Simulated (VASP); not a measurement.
**TiH2: single point with PBE**

The system is TiH2.

```
Ti H
1.0
    -1.59650    1.59650    2.13350
     1.59650   -1.59650    2.13350
     1.59650    1.59650   -2.13350
Ti H
1 2
Direct
  0.00000 0.00000 0.00000
  0.75000 0.25000 0.50000
  0.25000 0.75000 0.50000
```

| Item | Value |
| --- | --- |
| Program | VASP 6.6.1 |
| Task | single point |
| Functional | PBE |
| Potentials or basis | VASP PAW PBE potentials, release 64 (Ti_sv, H) |
| Cutoff | 520 eV |
| k mesh | 12 × 12 × 12 |
| Occupations | fermi-dirac, width 0.02 eV |
| Spin | collinear spin |
| Starting moments | [2.0, 0.0, 0.0] μB |

* Pressure: -1.2 GPa
* Band gap on the k mesh: zero (filled and empty bands overlap)
* Net moment: 0.00 μB per cell
* Valence electrons inside the program's atomic spheres: Ti 10.29; H 0.60

Stress tensor (GPa, compression positive):
```
-0.97  0.00  0.00
 0.00 -0.97  0.00
 0.00  0.00 -1.58
```

Levels at points of the mesh, in eV from the Fermi level:
Spin up:
```tsv
k point	band 3	band 4	band 5	band 6	band 7	band 8	band 9	band 10	band 11	band 12
(0.00, 0.00, 0.00)	-33.35	-33.32	-10.51	-0.34	-0.34	-0.06	0.52	1.26	1.67	14.15
(0.50, 0.00, 0.00)	-33.41	-33.37	-7.27	-5.17	-0.36	0.08	2.18	2.36	4.75	6.84
(0.50, 0.50, 0.00)	-33.46	-33.44	-5.74	-5.48	-3.00	2.23	2.35	2.53	6.79	7.70
(0.50, 0.50, 0.50)	-33.50	-33.50	-6.24	-4.71	-2.92	2.34	2.41	2.41	7.11	7.11
```
Spin down:
| k point | band 5 | band 6 | band 7 | band 8 | band 9 | band 10 |
| --- | --- | --- | --- | --- | --- | --- |
| (0.00, 0.00, 0.00) | -10.51 | -0.34 | -0.34 | -0.06 | 0.52 | 1.26 |
| (0.50, 0.00, 0.00) | -7.27 | -5.17 | -0.36 | 0.08 | 2.18 | 2.36 |
| (0.50, 0.50, 0.00) | -5.74 | -5.48 | -3.00 | 2.23 | 2.35 | 2.53 |
| (0.50, 0.50, 0.50) | -6.24 | -4.71 | -2.92 | 2.34 | 2.41 | 2.41 |

It took 84 s on 1 thread of AMD EPYC 7R13 Processor (Zen 3), with other jobs on the host, peak memory 0.19 GiB.
